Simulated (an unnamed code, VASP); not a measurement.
# One calculation of Hf3SnS8, two programs

INCAR

```
ALGO = Fast
EDIFF = 1E-7
EDIFFG = -0.01
ENCUT = 600
GGA = PE
IBRION = 2
ISIF = 3
ISMEAR = 0
LASPH = True
LCHARG = False
LREAL = False
LWAVE = False
NELM = 80
NSW = 100
PREC = Accurate
SIGMA = 0.1
```

Contents of KPOINTS:

```
k-points
0
Gamma
  6 6 6
```

File POSCAR:

```
Hf3SnS8
1.0
    3.6807436000      2.1250783000      6.1061726000
   -3.6807436000      2.1250783000      6.1061726000
    0.0000000000     -4.2501566000      6.1061726000
Hf Sn S
3 1 8
Direct
    0.5000000000      0.5000000000      0.0000000000
    0.5000000000      0.0000000000      0.5000000000
    0.0000000000      0.5000000000      0.5000000000
    0.5000000000      0.5000000000      0.5000000000
    0.7490890000      0.7490890000      0.2603820000
    0.7449360000      0.7449360000      0.7449360000
    0.7490890000      0.2603820000      0.7490890000
    0.2603820000      0.7490890000      0.7490890000
    0.2509110000      0.2509110000      0.7396180000
    0.2550640000      0.2550640000      0.2550640000
    0.2509110000      0.7396180000      0.2509110000
    0.7396180000      0.2509110000      0.2509110000
```

Input for the unnamed code:

```yaml
crystal:
  lattice:
    - [3.6807436, 2.1250783, 6.1061726]
    - [-3.6807436, 2.1250783, 6.1061726]
    - [0.0, -4.2501566, 6.1061726]
  atoms:
    - { symbol: Hf, position: [0.5, 0.5, 0.0] }
    - { symbol: Hf, position: [0.5, 0.0, 0.5] }
    - { symbol: Hf, position: [0.0, 0.5, 0.5] }
    - { symbol: Sn, position: [0.5, 0.5, 0.5] }
    - { symbol: S, position: [0.749089, 0.749089, 0.260382] }
    - { symbol: S, position: [0.744936, 0.744936, 0.744936] }
    - { symbol: S, position: [0.749089, 0.260382, 0.749089] }
    - { symbol: S, position: [0.260382, 0.749089, 0.749089] }
    - { symbol: S, position: [0.250911, 0.250911, 0.739618] }
    - { symbol: S, position: [0.255064, 0.255064, 0.255064] }
    - { symbol: S, position: [0.250911, 0.739618, 0.250911] }
    - { symbol: S, position: [0.739618, 0.250911, 0.250911] }
basis:
  ecutwfc: 420
kpoints:
  mp_grid: { grid: [6, 6, 6] }
hamiltonian:
  xc: pbe
scf:
  occupations: { method: gaussian, width: 0.1 }
output:
  forces: true
  stress: true
  eigenvalues: true
relax:
  adjacent_minimum: "off"
  f_tol: 0.01
  max_steps: 80
  cell: { stress_tol: 0.05 }
```

Alike in both runs: task relaxation of cell and atoms; functional PBE; k mesh 6 × 6 × 6; occupations gaussian, width 0.1 eV; no spin polarisation.

```csv
,VASP,unnamed code
version,VASP 6.6.1,unnamed code
potentials or method,"VASP PAW PBE potentials, release 64 (Hf_pv, Sn_d, S)","scalar-relativistic, plane waves, PAW"
plane-wave cutoff (eV),600,420
valence electrons in the cell,92,140
```

```tsv
	VASP	unnamed code	unnamed code less VASP
gap on the k mesh at the Fermi level, each at its own relaxed structure (eV)	none	none	-
relaxed volume (Å³/atom)	23.77	23.88	+0.112
relaxed length of the cell vector where the two differ most in proportion (Å)	7.427	7.440	+0.0126
```

A gap of «none» marks a metal or a gap that the smearing closes. VASP's potentials hold 92 valence electrons a cell and the unnamed code's 140, so a difference there can come from the potentials and not from the codes.

Spin-orbit coupling is off throughout.

Cost of the runs:

- unnamed code: 40 s of wall time on 4 threads of an Intel Xeon Platinum 8259CL (Skylake/Cascade Lake), started by `dft run input.yaml --threads 4 --pin off --max-ram 8192MiB --backend cpu --events-out ev --progress --plain --runs-dir out`.

Each time is that of a single run on a shared host, so it is rough. The unnamed code's time covers its whole relaxation, of 2 steps. The unnamed code was a development build. These times show the scale of the cost.
